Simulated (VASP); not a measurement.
NbBiF, 3 atoms in the cell. Symmetry: P3m1, No. 156, trigonal system. The conventional cell has a = 4.221 Å, b = 4.221 Å, c = 4.563 Å, α = 90.00°, β = 90.00°, γ = 120.00°. Nb (site symmetry 3m) has 3 Bi at 2.46 Å and 6 F at 3.25 to 3.43 Å within 3.5 Å. Within 3.3 Å of Bi (site symmetry 3m) lie 3 Nb at 2.46 Å and 3 F at 3.19 Å. F (site symmetry 3m) has 6 Bi at 3.19 to 3.50 Å and 6 Nb at 3.25 to 3.43 Å and 6 F at 4.22 Å within 4.3 Å. The cell was generated, and may not be a known phase.

```yaml
Program: VASP 6.6.1
Task: single point
Functional: PBE
Potentials_or_basis: VASP PAW PBE potentials, release 64 (Nb_sv, Bi_d, F)
Cutoff: 600 eV
k_mesh: 6 × 6 × 4
Occupations: gaussian, width 0.1 eV
Spin: no spin polarisation
Dipole_correction: no
Further_INCAR_settings: ALGO = Normal; EDIFF = 1e-06; NBANDS = 24
```

Potentials or basis: VASP PAW PBE potentials, release 64 (Nb_sv, Bi_d, F).

The run is started by

```bash
$ cat potpaw_PBE.64/Nb_sv/POTCAR potpaw_PBE.64/Bi_d/POTCAR potpaw_PBE.64/F/POTCAR > POTCAR
$ mpirun -np 1 vasp_std > vasp.out
```

Hardware: 1 thread of Intel Xeon 8481C (shared host).

Q: How long does it take, and how much memory?

A: Wall time 43 s on 1 thread of Intel Xeon 8481C (shared host), peak memory 0.24 GiB. Counts: scf iterations 17, k points 24.
